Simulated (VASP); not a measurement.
A run of VASP 6.6.1 is set up as follows.

File INCAR:

```
PREC = Accurate
ENCUT = 520
EDIFF = 1E-6
ISMEAR = 0
SIGMA = 0.1
LREAL = F
LASPH = T
NELM = 80
ALGO = Normal
ISIF = 2
LWAVE = F
LCHARG = T
GGA = PE
IVDW = 12
LELF = T
LVHAR = T
NBANDS = 18
```

KPOINTS

```
regular mesh
0
Gamma
  6 6 4
```

The input POSCAR:

```
P
1.0
    1.6614146995     -5.0972767908      0.0000000000
    1.6614146995      5.0972767908      0.0000000000
    0.0000000000      0.0000000000      4.1648374845
P
4
Direct
    0.8936276163      0.1063723837      0.0718894424
    0.6063723837      0.3936276163      0.5718894424
    0.1063723837      0.8936276163      0.9281105576
    0.3936276163      0.6063723837      0.4281105576
```

Potentials or basis: VASP PAW PBE potentials, release 64 (P).

Command:

```bash
$ cat potpaw_PBE.64/P/POTCAR > POTCAR
$ mpirun -np 1 vasp_std > vasp.out
```

(1) Predict the largest force.

(2) What does it give for the pressure?

(3) Estimate the band gap on the k mesh.

(4) Predict the dispersion energy per atom.

## Answers

(1) 0.058 eV/Å.

(2) -0.3 GPa.

(3) zero (bands 10 and 11 overlap by 0.04 eV).

(4) -0.398 eV.

Caveat: the k points lie up to 0.38 Å⁻¹ apart.

Run time: the PBE+D3(BJ) single point behind this (4 atoms in its input) took 31 s of wall time on one MPI rank of Intel Xeon Platinum 8559C (Emerald Rapids). The host was shared, so the time is rough.
